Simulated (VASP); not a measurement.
## Sr: single point with PBEsol

Crystal: Sr.

```
Sr
1.0
    -2.23100    2.23100    2.23100
     2.23100   -2.23100    2.23100
     2.23100    2.23100   -2.23100
Sr
1
Direct
  0.00000 0.00000 0.00000
```

This cell differs from its parent crystal: strain -0.080 along x and y, -0.080 along z.

- Program: VASP 6.6.1
- Task: single point
- Functional: PBEsol
- Potentials or basis: VASP PAW PBE potentials, release 64 (Sr_sv)
- Cutoff: 500 eV
- k mesh: 14 × 14 × 14
- Occupations: gaussian, width 0.15 eV
- Spin: no spin polarisation
- Dipole correction: no
- Further INCAR settings: ALGO = Normal; EDIFF = 1e-06; NBANDS = 11

The pressure is 2.2 GPa and the band gap on the k mesh is zero (bands 5 and 6 overlap by 0.77 eV).

Levels at points of the mesh, in eV from the Fermi level:
| k point | band 1 | band 2 | band 3 | band 4 | band 5 | band 6 | band 7 | band 8 | band 9 | band 10 |
| --- | --- | --- | --- | --- | --- | --- | --- | --- | --- | --- |
| (0.00, 0.00, 0.00) | -36.07 | -17.90 | -17.90 | -17.90 | -3.89 | 2.68 | 2.68 | 2.68 | 4.30 | 4.30 |
| (0.50, 0.00, 0.00) | -36.03 | -18.32 | -18.03 | -17.90 | -1.11 | 0.70 | 1.25 | 4.19 | 4.96 | 6.54 |
| (0.50, 0.50, 0.50) | -36.00 | -18.19 | -18.19 | -18.19 | -0.39 | -0.39 | 4.64 | 4.64 | 4.64 | 6.01 |

Run time: 29 s on 1 thread of Intel Xeon 8481C (shared host), peak memory 0.19 GiB.

Caveat: the cell differs from its parent crystal (strain -0.080 along x and y, -0.080 along z); the PAW data sets were made with another functional, which shifts forces and pressure a little.
